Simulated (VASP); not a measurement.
# Cd4S3 (P6/mmm) in VASP: single point with PBE

Aim: the single point of Cd4S3 with PBE.

Program: VASP 6.6.1. These are calculated values, not measurements. Logs are shortened: lines on timing, memory, paths and dates and some standing lists are left out, and cuts for length are marked.

**1. The cell of the first run**

Symmetry: P6/mmm, No. 191, hexagonal system. Conventional cell: a = 8.487 Å, b = 8.487 Å, c = 4.838 Å, α = 90.00°, β = 90.00°, γ = 120.00°. Cd (site symmetry mmm) has 2 S at 2.45 Å within 3.2 Å. Within 3.2 Å of Cd (site symmetry 6/mmm) lie 2 S at 2.42 Å. S (site symmetry -6m2) has 3 Cd at 2.45 Å within 3.2 Å. Within 3.2 Å of S (site symmetry 6/mmm) lie 2 Cd at 2.42 Å.

The cell was generated, and may not be a known phase.

**2. Single point, PBE**

INCAR reads:

```
  PREC = Accurate
  ENCUT = 500
  EDIFF = 1E-6
  ISMEAR = 0
  SIGMA = 0.2
  LREAL = False
  LASPH = True
  NELM = 120
  ALGO = Normal
  ISIF = 2
  LWAVE = False
  LCHARG = True
  GGA = PE
  LELF = True
  LVHAR = True
  NBANDS = 42
  GGA_COMPAT = False
```

KPOINTS reads:

```
Automatic mesh
0
Gamma
  3 3 4
```

POSCAR reads:

```
Cd4S3
1.0
    8.4867321338      0.0000000000      0.0000000000
   -4.2433660669      7.3497256230      0.0000000000
    0.0000000000      0.0000000000      4.8384543468
Cd S
4 3
Direct
    0.5000000000      0.0000000000      0.5000000000
    0.0000000000      0.5000000000      0.5000000000
    0.5000000000      0.5000000000      0.5000000000
    0.0000000000      0.0000000000      0.0000000000
    0.3333333333      0.6666666667      0.5000000000
    0.6666666667      0.3333333333      0.5000000000
    0.0000000000      0.0000000000      0.5000000000
```

Potentials or basis: VASP PAW PBE potentials, release 64 (Cd, S).

Started as:

```bash
$ cat potpaw_PBE.64/Cd/POTCAR potpaw_PBE.64/S/POTCAR > POTCAR
$ mpirun -np 1 vasp_std > vasp.out
```

OUTCAR:

```text
PREC = Accurate
   ENCUT = 500
   EDIFF = 1E-6
   ISMEAR = 0
   LREAL = False
   LASPH = True
   NELM = 120
   ISIF = 2
   GGA = PE

 ion  position               nearest neighbor table
   1  0.500  0.000  0.500-   5 2.45   6 2.45
   2  0.000  0.500  0.500-   5 2.45   6 2.45
   3  0.500  0.500  0.500-   5 2.45   6 2.45
   4  0.000  0.000  0.000-   7 2.42   7 2.42
   5  0.333  0.667  0.500-   2 2.45   1 2.45   3 2.45
   6  0.667  0.333  0.500-   2 2.45   1 2.45   3 2.45
   7  0.000  0.000  0.500-   4 2.42   4 2.42

  LATTYP: Found a hexagonal cell.
 ALAT       =     8.4867321338
 C/A-ratio  =     0.5701198377

  Lattice vectors:

 A1 = (   8.4867321338,   0.0000000000,   0.0000000000)
 A2 = (  -4.2433660669,   7.3497256230,   0.0000000000)
 A3 = (   0.0000000000,   0.0000000000,   4.8384543468)

Analysis of symmetry for initial positions (statically):
=====================================================================
 Subroutine PRICEL returns:
 Original cell was already a primitive cell.

 Routine SETGRP: Setting up the symmetry group for a
 hexagonal supercell.

 Subroutine GETGRP returns: Found 24 space group operations
 (whereof 24 operations were pure point group operations)
 out of a pool of 24 trial point group operations.

The static configuration has the point symmetry D_6h.

Analysis of symmetry for dynamics (positions and initial velocities):
=====================================================================
 Subroutine PRICEL returns:
 Original cell was already a primitive cell.

 Routine SETGRP: Setting up the symmetry group for a
 hexagonal supercell.

 Subroutine GETGRP returns: Found 24 space group operations
 (whereof 24 operations were pure point group operations)
 out of a pool of 24 trial point group operations.

The dynamic configuration has the point symmetry D_6h.

 Subroutine INISYM returns: Found 24 space group operations
 (whereof 24 operations are pure point group operations),
 and found     1 'primitive' translations

----------------------------------------------------------------------------------------

                                     Primitive cell

  volume of cell :     301.7993

  direct lattice vectors                    reciprocal lattice vectors
     8.486732134  0.000000000  0.000000000     0.117830984  0.068029750  0.000000000
    -4.243366067  7.349725623  0.000000000     0.000000000  0.136059501  0.000000000
     0.000000000  0.000000000  4.838454347     0.000000000  0.000000000  0.206677573

  length of vectors
     8.486732134  8.486732134  4.838454347     0.136059501  0.136059501  0.206677573

  position of ions in fractional coordinates (direct lattice)
     0.500000000  0.000000000  0.500000000
     0.000000000  0.500000000  0.500000000
     0.500000000  0.500000000  0.500000000
     0.000000000  0.000000000  0.000000000
     0.333333333  0.666666667  0.500000000
     0.666666667  0.333333333  0.500000000
     0.000000000  0.000000000  0.500000000

  ion indices of the primitive-cell ions
   primitive index   ion index
                 1           1
                 2           2
                 3           3
                 4           4
                 5           5
                 6           6
                 7           7

----------------------------------------------------------------------------------------

 KPOINTS: Automatic mesh

Automatic generation of k-mesh.
 Grid dimensions read from file:
 generate k-points for:    3    3    4

 Generating k-lattice:

  Cartesian coordinates                     Fractional coordinates (reciprocal lattice)
     0.039276995  0.022676583  0.000000000     0.333333333  0.000000000  0.000000000
     0.000000000  0.045353167  0.000000000     0.000000000  0.333333333  0.000000000
     0.000000000  0.000000000  0.051669393     0.000000000  0.000000000  0.250000000

  Length of vectors
     0.045353167  0.045353167  0.051669393

  Shift w.r.t. Gamma in fractional coordinates (k-lattice)
     0.000000000  0.000000000  0.000000000

 Subroutine IBZKPT returns following result:
 ===========================================

 Found      9 irreducible k-points:

 Following reciprocal coordinates:
            Coordinates               Weight
  0.000000  0.000000  0.000000      1.000000
  0.333333  0.000000  0.000000      6.000000
  0.333333  0.333333  0.000000      2.000000
  0.000000  0.000000  0.250000      2.000000
  0.333333  0.000000  0.250000     12.000000
  0.333333  0.333333  0.250000      4.000000
  0.000000  0.000000  0.500000      1.000000
  0.333333  0.000000  0.500000      6.000000
  0.333333  0.333333  0.500000      2.000000
   k-points           NKPTS =      9   k-points in BZ     NKDIM =      9   number of bands    NBANDS=     42
   number of dos      NEDOS =    301   number of ions     NIONS =      7
   total plane-waves  NPLWV = 147456
   dimension x,y,z NGX =    64 NGY =   64 NGZ =   36
   dimension x,y,z NGXF=   128 NGYF=  128 NGZF=   72
   ions per type =               4   3
   NGX,Y,Z   is equivalent  to a cutoff of  12.54, 12.54, 12.37 a.u.
   NGXF,Y,Z  is equivalent  to a cutoff of  25.07, 25.07, 24.74 a.u.
 SYSTEM =  unknown system
   PREC   = accura    normal or accurate (medium, high low for compatibility)
   ISTART =      0    job   : 0-new  1-cont  2-samecut
   ICHARG =      2    charge: 1-file 2-atom 10-const
   ISPIN  =      1    spin polarized calculation?
   LNONCOLLINEAR =      F non collinear calculations
   LSORBIT =      F    spin-orbit coupling
   LASPH  =      T    aspherical Exc in radial PAW
   ENCUT  =  500.0 eV  36.75 Ry    6.06 a.u.  15.47 15.47  8.82*2*pi/ulx,y,z
   NELM   =    120;   NELMIN=  2; NELMDL= -5     # of ELM steps
   EDIFF  = 0.1E-05   stopping-criterion for ELM
   LREAL  =      F    real-space projection
   EDIFFG = 0.1E-04   stopping-criterion for IOM
   NSW    =      0    number of steps for IOM
   IBRION =     -1    ionic relax: 0-MD 1-quasi-New 2-CG
   NFREE  =      0    steps in history (QN), initial steepest desc. (CG)
   ISIF   =      2    stress and relaxation
   ISYM   =      2    0-nonsym 1-usesym 2-fastsym
   POTIM  = 0.5000    time-step for ionic-motion
   TEBEG  =    0.0;   TEEND  =   0.0 temperature during run
   PSTRESS=    0.0 pullay stress
   NELECT =      66.0000    total number of electrons
   NUPDOWN=      -1.0000    fix difference up-down
   EMIN   =  10.00;   EMAX   =-10.00  energy-range for DOS
   EFERMI =   0.00;   METHOD = LEGACY
   ISMEAR =     0;   SIGMA  =   0.20  broadening in eV -4-tet -1-fermi 0-gaus
   EFERMI_NEDOS =   21; number of points for ismear=-14 and -15
   IALGO  =     38    algorithm
   IMIX   =      4    mixing-type and parameters
     AMIX     =   0.40;   BMIX     =  1.00
     AMIX_MAG =   1.60;   BMIX_MAG =  1.00
  volume/ion in A,a.u.               =      43.11       290.95
  Fermi-wavevector in a.u.,A,eV,Ry     =   0.986317  1.863870 13.236049  0.972822
  Thomas-Fermi vector in A             =   2.117689
   LORBIT       =      0    0 simple, 1 ext, 2 COOP (PROOUT), +10 PAW based schemes
   GGA     = PE    functional components
   LHFCALC =     F    Hartree Fock is set to
   AEXX    =    0.0000 exact exchange contribution
   IVDW    =     0    specifies the selected vdW correction
   LEPSILON=     F    determine dielectric tensor
   LRPA    =     F    only Hartree local field effects (RPA)
 non-spin polarized calculation
 Gauss-broadening in eV      SIGMA  =   0.20
  energy-cutoff  :      500.00
  volume of cell :      301.80
 maximum number of plane-waves:      7686
 NGX is ok and might be reduce to    64

 number of electron      65.9999974 magnetization

 Free energy of the ion-electron system (eV)
  ---------------------------------------------------
  ext. energy  EPLUGINS =         0.00000000
  ---------------------------------------------------
  free energy    TOTEN  =       -14.96616094 eV

  energy without entropy =      -14.93030721  energy(sigma->0) =      -14.94823408

 E-fermi :   0.1366     XC(G=0):  -6.7862

 val. band max:        0.0963148149   @ k =   0.3333   0.0000   0.5000
 cond. band min:       0.2005931165   @ k =   0.3333   0.3333   0.0000
 fundamental gap:      0.1042783016
 Fermi energy:         0.1366236993

 k-point     1 :       0.0000    0.0000    0.0000
  band No.  band energies     occupation
      1     -13.8962      2.00000
      2     -13.1672      2.00000
      3     -12.6062      2.00000
      4      -9.7750      2.00000
      5      -9.7750      2.00000
      6      -9.2389      2.00000
[... 34 lines left out ...]
     41       4.3259      0.00000
     42       4.4853      0.00000

 k-point     2 :       0.3333    0.0000    0.0000
  band No.  band energies     occupation
      1     -13.7701      2.00000
      2     -13.3575      2.00000
      3     -12.6061      2.00000
      4      -9.7519      2.00000
      5      -9.4646      2.00000
      6      -9.2133      2.00000
[... 34 lines left out ...]
     41       4.1411      0.00000
     42       4.2027      0.00000

 k-point     3 :       0.3333    0.3333    0.0000
  band No.  band energies     occupation
      1     -13.5789      2.00000
      2     -13.5789      2.00000
      3     -12.6061      2.00000
      4      -9.7302      2.00000
      5      -9.2447      2.00000
      6      -9.2018      2.00000
[... 34 lines left out ...]
     41       4.4599      0.00000
     42       4.4601      0.00000

 k-point     4 :       0.0000    0.0000    0.2500
  band No.  band energies     occupation
      1     -13.8863      2.00000
      2     -13.1555      2.00000
      3     -12.3113      2.00000
      4      -9.7740      2.00000
      5      -9.7740      2.00000
      6      -9.2476      2.00000
[... 34 lines left out ...]
     41       3.4726      0.00000
     42       3.6255      0.00000

 k-point     5 :       0.3333    0.0000    0.2500
  band No.  band energies     occupation
      1     -13.7601      2.00000
      2     -13.3465      2.00000
      3     -12.3110      2.00000
      4      -9.7509      2.00000
      5      -9.4614      2.00000
      6      -9.2211      2.00000
[... 34 lines left out ...]
     41       3.1976      0.00000
     42       3.7388      0.00000

 k-point     6 :       0.3333    0.3333    0.2500
  band No.  band energies     occupation
      1     -13.5685      2.00000
      2     -13.5685      2.00000
      3     -12.3110      2.00000
      4      -9.7292      2.00000
      5      -9.2439      2.00000
      6      -9.1997      2.00000
[... 34 lines left out ...]
     41       3.4306      0.00000
     42       3.4306      0.00000

 k-point     7 :       0.0000    0.0000    0.5000
  band No.  band energies     occupation
      1     -13.8764      2.00000
      2     -13.1438      2.00000
      3     -11.9039      2.00000
      4      -9.7729      2.00000
      5      -9.7729      2.00000
      6      -9.3402      2.00000
[... 34 lines left out ...]
     41       2.9680      0.00000
     42       2.9680      0.00000

 k-point     8 :       0.3333    0.0000    0.5000
  band No.  band energies     occupation
      1     -13.7499      2.00000
      2     -13.3354      2.00000
      3     -11.9034      2.00000
      4      -9.7498      2.00000
      5      -9.4582      2.00000
      6      -9.3402      2.00000
[... 34 lines left out ...]
     41       3.3189      0.00000
     42       3.4781      0.00000

 k-point     9 :       0.3333    0.3333    0.5000
  band No.  band energies     occupation
      1     -13.5580      2.00000
      2     -13.5580      2.00000
      3     -11.9032      2.00000
      4      -9.7282      2.00000
      5      -9.3403      2.00000
      6      -9.2431      2.00000
[... 34 lines left out ...]
     41       3.5664      0.00000
     42       3.6544      0.00000

------------------------ aborting loop because EDIFF is reached ----------------------------------------

  FORCE on cell =-STRESS in cart. coord.  units (eV):
  Direction    XX          YY          ZZ          XY          YZ          ZX
  --------------------------------------------------------------------------------------
  -------------------------------------------------------------------------------------
  Total        1.0003983      1.0003983      0.3514177      0.0000000     -0.0000000      0.0000000
  in kB        5.3108648      5.3108648      1.8655888      0.0000000     -0.0000000      0.0000000
  external PRESSURE =       4.1624394 kB  Pullay stress =       0.0000000 kB

 VOLUME and BASIS-vectors are now :
 -----------------------------------------------------------------------------
  energy-cutoff  :      500.00
  volume of cell :      301.80
      direct lattice vectors                 reciprocal lattice vectors
     8.486732134  0.000000000  0.000000000     0.117830984  0.068029750  0.000000000
    -4.243366067  7.349725623  0.000000000     0.000000000  0.136059501  0.000000000
     0.000000000  0.000000000  4.838454347     0.000000000  0.000000000  0.206677573

 POSITION                                       TOTAL-FORCE (eV/Angst)
 -----------------------------------------------------------------------------------
      4.24337      0.00000      2.41923        -0.000000      0.000000      0.000000
     -2.12168      3.67486      2.41923        -0.000000      0.000000      0.000000
      2.12168      3.67486      2.41923        -0.000000      0.000000      0.000000
      0.00000      0.00000      0.00000        -0.000000      0.000000      0.000000
     -0.00000      4.89982      2.41923        -0.000000      0.000000      0.000000
      4.24337      2.44991      2.41923         0.000000      0.000000      0.000000
      0.00000      0.00000      2.41923        -0.000000      0.000000      0.000000
 -----------------------------------------------------------------------------------
    total drift:                               -0.000000     -0.000000     -0.000000

  FREE ENERGIE OF THE ION-ELECTRON SYSTEM (eV)
  ---------------------------------------------------
  free  energy   TOTEN  =       -14.9661609401 eV

  energy  without entropy=      -14.9303072125  energy(sigma->0) =      -14.94823408
```

Run time: 2.8 min. Hardware: 1 thread of Intel Xeon (Emerald Rapids), shared host; peak memory 0.39 GiB.

What came out:

```yaml
Free_energy: -14.9662 eV
Pressure: 0.4 GPa
Band_gap_on_the_k_mesh: zero (bands 33 and 34 overlap by 0.95 eV)
```

The gap in the log of VASP goes by the Fermi energy; the results here count the filled bands.